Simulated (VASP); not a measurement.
Wanted: the native input for a VASP 6.6.1 run.

| Item | Value |
| --- | --- |
| Task | single point |
| Functional | PBE |
| Potentials or basis | VASP PAW PBE potentials, release 64 (W_sv, C, H) |
| Cutoff | 520 eV |
| k mesh | 4 × 4 × 1 |
| Occupations | fermi-dirac, width 0.05 eV |
| Spin | no spin polarisation |
| Dipole correction | no |
| Further INCAR settings | LREAL = Auto; ALGO = Normal; EDIFF = 1e-07; NBANDS = 88 |

The structure of HW4C4 lies in POSCAR:

```
HW4C4
1.0
    5.7868000837     -0.0000000483      0.0000000000
   -2.8934000837      5.0115159517      0.0000000000
    0.0000000000      0.0000000000     17.2472500000
W C H
8 8 2
Direct
    0.0000000000      0.0000000000      0.0579802600
   -0.0009639031     -0.0004819515      0.2262851751
   -0.0000000100      0.4999999950      0.0579802600
    0.0033815906      0.5016907953      0.2223835309
    0.4999999950      0.0000000050      0.0579802600
    0.5011722089      0.0015342969      0.2236806357
    0.4999999950      0.4999999900      0.0579802600
    0.5011722089      0.4996379120      0.2236806357
    0.3314533471      0.1657266736      0.1345038579
    0.3401690154      0.1700845077      0.2893035568
    0.3336617987      0.6668308994      0.1350378941
    0.3370863118      0.6685431559      0.2948366230
    0.8341312085      0.1657586352      0.1345541533
    0.8263271196      0.1699374017      0.2923408023
    0.8341312085      0.6683725732      0.1345541533
    0.8263271196      0.6563897179      0.2923408023
    0.8522477235      0.4261238618      0.3210150396
    0.3345664511      0.6672832255      0.3580866942
```

These files were run (other wordings do the same):

INCAR

```
PREC = Accurate
ENCUT = 520
EDIFF = 1E-7
ISMEAR = -1
SIGMA = 0.05
LREAL = Auto
LASPH = True
NELM = 60
ALGO = Normal
ISIF = 2
LWAVE = False
LCHARG = False
GGA = PE
NBANDS = 88
```

KPOINTS

```
Automatic mesh
0
Gamma
  4 4 1
```

Potentials or basis: VASP PAW PBE potentials, release 64 (W_sv, C, H).

Run with:

```console
$ cat potpaw_PBE.64/W_sv/POTCAR potpaw_PBE.64/C/POTCAR potpaw_PBE.64/H/POTCAR > POTCAR
$ mpirun -np 1 vasp_std > vasp.out
```

It gave:

- Largest force: 0.182 eV/Å
- Band gap on the k mesh: zero (bands 73 and 74 overlap by 0.89 eV)

Caveat: there is no dipole correction, which matters where the two faces differ; spin-orbit coupling is left out, which moves the levels of the heavy elements.

It took 26 min on 1 thread of Intel Xeon 8259CL, on a shared host, peak memory 0.72 GiB.
